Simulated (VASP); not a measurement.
Input of a VASP 6.6.1 run:

INCAR

```
SYSTEM = GaP
PREC = Accurate
ENCUT = 500
EDIFF = 1E-6
ISMEAR = 0
SIGMA = 0.01
LREAL = .False.
LASPH = .True.
NELM = 120
ALGO = Normal
ISIF = 2
LWAVE = .False.
LCHARG = .True.
GGA = CA
LELF = .True.
LVHAR = .True.
NBANDS = 16
GGA_COMPAT = .False.
```

KPOINTS

```
Automatic mesh
0
Gamma
  8 8 8
  0 0 0
```

POSCAR

```
GaP
1.0
    0.0000000000      2.6956501113      2.6956501113
    2.6956501113      0.0000000000      2.6956501113
    2.6956501113      2.6956501113      0.0000000000
Ga P
1 1
Direct
    0.0000000000      0.0000000000      0.0000000000
    0.7500000000      0.7500000000      0.7500000000
```

Potentials or basis: VASP PAW LDA potentials, release 64 (Ga_d, P).

Run with:

```console
$ cat potpaw_LDA.64/Ga_d/POTCAR potpaw_LDA.64/P/POTCAR > POTCAR
$ mpirun -np 1 vasp_std > vasp.out
```

Q: What does it give for the band gap on the k mesh?

A: 1.43 eV (least direct gap 1.91 eV).

Q: Predict the pressure.

A: 0.1 GPa.

**Measured values to compare with.**

From “Stacking defects in GaP nanowires: Electronic structure and optical properties”, 2018, arxiv:1810.01194, for a bulk crystal of GaP at 10 K: band gap 2.34 eV (indirect).

Measured gap of GaP: 2.34 eV (indirect; 10 K; quoted in “Stacking defects in GaP nanowires: Electronic structure and optical properties”, 2018, arxiv:1810.01194). This calculation gives 1.43 eV (-0.91 eV). Spin-orbit coupling on Ga is left out. The value is that of LDA on a finite k mesh, which can miss the band edges, without temperature or zero-point motion. Semilocal functionals fall short of measured gaps as a rule.

Run time: the LDA single point behind this (2 atoms in its input) took 16 s of wall time on one MPI rank of Intel Xeon 8259CL. The host was shared with other jobs, which can slow a run.
